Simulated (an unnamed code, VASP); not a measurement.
**KH2 in VASP and in the unnamed code**

File INCAR:

```
PREC = Accurate ; ENCUT = 520
EDIFF = 1E-6 ; ISMEAR = 0
SIGMA = 0.1 ; LREAL = False
LASPH = True ; NELM = 100
ALGO = Normal ; ISIF = 2
LWAVE = False ; LCHARG = False
GGA = PE ; NBANDS = 12
```

File KPOINTS:

```
Automatic mesh
0
Gamma
  6 6 6
```

The input POSCAR:

```
KH2
1.0
    1.6896148775      0.9754996044      5.1030691554
   -1.6896148775      0.9754996044      5.1030691554
    0.0000000000     -1.9509992087      5.1030691554
K H
1 2
Direct
    0.0000000000      0.0000000000      0.0000000000
    0.7500000000      0.7500000000      0.7500000000
    0.2500000000      0.2500000000      0.2500000000
```

Input for the unnamed code:

```yaml
crystal:
  lattice:
    - [1.6896148775, 0.9754996044, 5.1030691554]
    - [-1.6896148775, 0.9754996044, 5.1030691554]
    - [0.0, -1.9509992087, 5.1030691554]
  atoms:
    - { symbol: K, position: [0.0, 0.0, 0.0] }
    - { symbol: H, position: [0.75, 0.75, 0.75] }
    - { symbol: H, position: [0.25, 0.25, 0.25] }
basis:
  ecutwfc: 420
kpoints:
  mp_grid: { grid: [6, 6, 6] }
hamiltonian:
  xc: pbe
scf:
  occupations: { method: gaussian, width: 0.1 }
  lower_state_search: "off"
output:
  forces: true
  stress: true
  eigenvalues: true
```

Alike in both runs: task single point; functional PBE; k mesh 6 × 6 × 6; occupations gaussian, width 0.1 eV; no spin polarisation.

|  | VASP | unnamed code |
| --- | --- | --- |
| version | VASP 6.6.1 | unnamed code |
| potentials or method | VASP PAW PBE potentials, release 64 (K_sv, H) | scalar-relativistic, plane waves, PAW |
| plane-wave cutoff (eV) | 520 | 420 |
| valence electrons in the cell | 11 | 11 |

|  | VASP | unnamed code | unnamed code less VASP |
| --- | --- | --- | --- |
| gap on the k mesh at the Fermi level (eV) | none | none | - |
| pressure (GPa) | 6.6 | 6.5 | -0.07 |
| traceless stress, the component that is largest in VASP (GPa) | -5.78 | -5.73 | +0.042 |
| rms of the force components (eV/Å) | 0.254 | 0.248 | -0.0059 |

Atom by atom the forces differ by 0.006 eV/Å (rms over components). A gap of «none» marks a metal or a gap that the smearing closes.

The k mesh is coarse, so the values compare programs but aren't converged.

Time and hardware:

|  | VASP | unnamed code |
| --- | --- | --- |
| wall time | not given | 1.2 s |
| run on | 1 core | 1 thread |
| processor | Intel Xeon 8259CL | Arm Neoverse V1 |
| launch command | `mpirun -np 1 vasp_std > vasp.out` | `dft run input.yaml --threads 1 --pin off --max-ram 2560MiB --backend cpu --events-out ev --progress --plain --runs-dir out` |

Each time is that of a single run on a shared host, so it is rough. A time includes anything else that the run computed. The unnamed code was a development build. These times show the scale of the cost.
